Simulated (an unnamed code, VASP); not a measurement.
## Cs2AgBiBr6 in VASP and in the unnamed code

```
CELL_PARAMETERS angstrom
0.00000 5.67280 5.67280
5.67280 0.00000 5.67280
5.67280 5.67280 0.00000
ATOMIC_POSITIONS crystal
Cs 0.25000 0.25000 0.25000
Cs 0.75000 0.75000 0.75000
Ag 0.50000 0.50000 0.50000
Bi 0.00000 0.00000 0.00000
Br 0.25182 0.74818 0.25182
Br 0.25182 0.74818 0.74818
Br 0.74818 0.25182 0.74818
Br 0.74818 0.25182 0.25182
Br 0.25182 0.25182 0.74818
Br 0.74818 0.74818 0.25182
```

Alike in both runs: task single point; functional PBE; k mesh 4 × 4 × 4; occupations fermi-dirac, width 0.02 eV; no spin polarisation.

|  | VASP | unnamed code |
| --- | --- | --- |
| version | VASP 6.6.1 | unnamed code |
| potentials or method | VASP PAW PBE potentials, release 64 (Cs_sv, Ag, Bi_d, Br) | plane waves, PAW |
| plane-wave cutoff (eV) | 520 | 420 |
| valence electrons in the cell | 86 | 94 |

|  | VASP | unnamed code | unnamed code less VASP |
| --- | --- | --- | --- |
| gap on the k mesh at the Fermi level (eV) | 1.28 | 1.28 | -0.005 |
| pressure (GPa) | 0.8 | 0.8 | 0.00 |
| rms of the force components (eV/Å) | 0.028 | 0.026 | -0.0015 |

Atom by atom the forces differ by 0.002 eV/Å (rms over components). VASP's potentials hold 86 valence electrons a cell and the unnamed code's 94, so a difference there can come from the potentials and not from the codes.

Neither program's run includes spin-orbit coupling.

Time and hardware:

|  | VASP | unnamed code |
| --- | --- | --- |
| wall time | not given | 15 s |
| run on | 1 core | 2 threads |
| processor | AMD EPYC 9R45 (Zen 5) | AMD EPYC 7R13 (Zen 3) |
| launch command | `mpirun -np 1 vasp_std > vasp.out` | `dft run input.yaml --threads 2 --pin off --max-ram 20275MiB --backend cpu --events-out ev --progress --plain --runs-dir out` |

Each time is that of a single run on a host shared with other jobs, which can slow it. A run may also have computed things that aren't shown. The unnamed code was a development build. These times show the scale of the cost.
